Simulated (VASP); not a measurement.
Wanted: the native input for a VASP 6.6.1 run.

- Task: relaxation of cell and atoms
- Functional: PBE
- Potentials or basis: VASP PAW PBE potentials, release 64 (Na_pv, Pt, Br, O)
- Cutoff: 600 eV
- k mesh: 3 × 3 × 2
- Occupations: gaussian, width 0.15 eV
- Spin: no spin polarisation
- Dipole correction: no
- Further INCAR settings: ALGO = Normal; EDIFF = 1e-07; IBRION = 2; EDIFFG = -0.08; NSW = 36; ISIF = 3

The structure of NaPt2BrO2 lies in POSCAR:

```
NaPt2BrO2
1.0
    4.0910839500      0.0000000000      0.0000000000
    0.0000000000      4.0910839500      0.0000000000
    0.0000000000      0.0000000000      5.4009832400
Na Pt Br O
1 2 1 2
Direct
    0.0000000000      0.0000000000      0.0000000000
    0.0000000000      0.5000000000      0.5000000000
    0.5000000000      0.0000000000      0.5000000000
    0.0000000000      0.0000000000      0.5000000000
    0.5000000000      0.5000000000      0.7713990200
    0.5000000000      0.5000000000      0.2286009800
```

The cell was generated, and may not be a known phase.

These files were run (other wordings do the same):

INCAR

```
SYSTEM = NaPt2BrO2
ALGO = Normal ; EDIFF = 1E-7
EDIFFG = -0.08 ; ENCUT = 600
GGA = PE ; GGA_COMPAT = .False.
IBRION = 2 ; ISIF = 3
ISMEAR = 0 ; LASPH = .True.
LCHARG = .False. ; LREAL = .False.
LWAVE = .False. ; NELM = 120
NELMIN = 4 ; NSW = 36
PREC = Accurate ; SIGMA = 0.15
```

KPOINTS

```
k-points
0
Gamma
  3 3 2
  0 0 0
```

Potentials or basis: VASP PAW PBE potentials, release 64 (Na_pv, Pt, Br, O).

Launch:

```bash
$ cat potpaw_PBE.64/Na_pv/POTCAR potpaw_PBE.64/Pt/POTCAR potpaw_PBE.64/Br/POTCAR potpaw_PBE.64/O/POTCAR > POTCAR
$ mpirun -np 1 vasp_std > vasp.out
```

It gave:

| Item | Value |
| --- | --- |
| Relaxed volume | 20.72 Å³/atom |
| Relaxed cell | a = 4.703 Å, b = 4.703 Å, c = 5.621 Å, α = 90.00°, β = 90.00°, γ = 90.00° |
| Space group after relaxing (to 0.1 Å) | P4/mmm (No. 123) |
| Energy gained by relaxing | 950.5 meV/atom |
| Ionic steps | 17 |
| Pressure after relaxing | 0.1 GPa |
| Largest force after relaxing | 0.055 eV/Å |
| Band gap on the k mesh | zero (bands 23 and 24 overlap by 0.65 eV) |

Caveat: the k points lie up to 0.56 Å⁻¹ apart in the final cell, too coarse for converged energies and pressures of a metal; the volume moved by over 15 % at a fixed basis, so the end points are rough; spin-orbit coupling is left out, which moves the levels of the heavy elements; the relaxation stopped at a loose force limit of 0.08 eV/Å, so its end isn't a converged minimum.

Run time: 5.3 min on 1 thread of Intel Xeon 8481C, with other jobs on the host, peak memory 0.26 GiB.
